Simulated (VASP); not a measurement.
Write the native input for VASP 6.6.1 that does the following.

- Task: single point
- Functional: PBE
- Potentials or basis: VASP PAW PBE potentials, release 64 (Ir, F)
- Cutoff: 520 eV
- k mesh: 10 × 7 × 1
- Occupations: gaussian, width 0.1 eV
- Spin: no spin polarisation
- Dipole correction: yes
- Further INCAR settings: ALGO = Normal; EDIFF = 1e-06; NBANDS = 30; NELMDL = -8

The structure of Ir4F lies in POSCAR:

```
Ir4F
1.0
    2.7367600872      0.0000000000      0.0000000000
    0.0000000000      3.8703632323      0.0000000000
    0.0000000000      0.0000000000     19.4599433740
Ir F
4 1
Direct
    0.5000000000      0.5000000000      0.2055504440
    0.0000000000      0.0000000000      0.2758682253
    0.5000000000      0.5000000000      0.3454282602
    0.0000000000      0.0000000000      0.4090424736
    0.1666666667      0.0000000000      0.5042023085
```

The input as run:

INCAR

```
SYSTEM = Ir4F
PREC = Accurate
ENCUT = 520
EDIFF = 1E-6
ISMEAR = 0
SIGMA = 0.1
LREAL = .False.
LASPH = .True.
NELM = 120
ALGO = Normal
ISIF = 2
LWAVE = .False.
LCHARG = .False.
LDIPOL = .True.
IDIPOL = 3
DIPOL = 0.5 0.5 0.348
GGA = PE
NBANDS = 30
GGA_COMPAT = .False.
NELMDL = -8
```

KPOINTS

```
regular mesh
0
Gamma
  10 7 1
  0 0 0
```

Potentials or basis: VASP PAW PBE potentials, release 64 (Ir, F).

Launch:

```console
$ cat potpaw_PBE.64/Ir/POTCAR potpaw_PBE.64/F/POTCAR > POTCAR
$ mpirun -np 1 vasp_std > vasp.out
```

Results of the run:

```json
{"Largest force": "1.518 eV/Å", "Band gap on the k mesh": "zero (an odd number of electrons rules out a gap without spin polarisation)"}
```

Caveat: spin-orbit coupling is left out, which moves the levels of the heavy elements.

Run time: 4.1 min on 1 thread of Intel(R) Xeon(R) Processor (Emerald Rapids), on a shared host, peak memory 0.36 GiB.
